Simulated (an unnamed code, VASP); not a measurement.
CsBe3Ag: VASP beside the unnamed code

```xyz
5
Lattice="4.7203 0.0000 0.0000 0.0000 4.7203 0.0000 0.0000 0.0000 4.7203" Properties=species:S:1:pos:R:3 pbc="T T T"
Cs    0.0000    0.0000    0.0000
Be    0.0000    2.3601    2.3601
Be    2.3601    0.0000    2.3601
Be    2.3601    2.3601    0.0000
Ag    2.3601    2.3601    2.3601
```

Change from the starting cell: species swapped into the TlCuCl3 type (Pm-3m, No. 221).

Alike in both runs: task relaxation of cell and atoms; functional PBE; k mesh 8 × 8 × 8; occupations gaussian, width 0.1 eV; no spin polarisation.

|  | VASP | unnamed code |
| --- | --- | --- |
| version | VASP 6.6.1 | unnamed code |
| potentials or method | VASP PAW PBE potentials, release 64 (Cs_sv, Be, Ag) | scalar-relativistic, plane waves, PAW |
| plane-wave cutoff (eV) | 600 | 420 |
| valence electrons in the cell | 26 | 34 |

|  | VASP | unnamed code | unnamed code less VASP |
| --- | --- | --- | --- |
| gap on the k mesh at the Fermi level, each at its own relaxed structure (eV) | none | none | - |
| relaxed volume (Å³/atom) | 21.03 | 21.03 | 0.000 |
| relaxed length of the cell vector where the two differ most in proportion (Å) | 4.720 | 4.720 | 0.0000 |

A gap of «none» marks a metal or a gap that the smearing closes. VASP's potentials hold 26 valence electrons a cell and the unnamed code's 34, so a difference there can come from the potentials and not from the codes.

Spin-orbit coupling is off throughout. Noted on VASP's run: the relaxation stopped at its first step, so nothing moved.

How long it took:

|  | VASP | unnamed code |
| --- | --- | --- |
| wall time | not given | 5.6 s |
| run on | 1 core | 1 thread |
| processor | Intel Xeon 6975P-C (Granite Rapids) | Intel Xeon 6975P-C (Granite Rapids) |
| launch command | `mpirun -np 1 vasp_std > vasp.out` | `dft run input.yaml --threads 1 --pin off --max-ram 2560MiB --backend cpu --events-out ev --progress --plain --runs-dir out` |

Each time is that of a single run on a shared host, so it is rough. The unnamed code's time covers its whole relaxation, of 2 steps. The unnamed code was a development build.
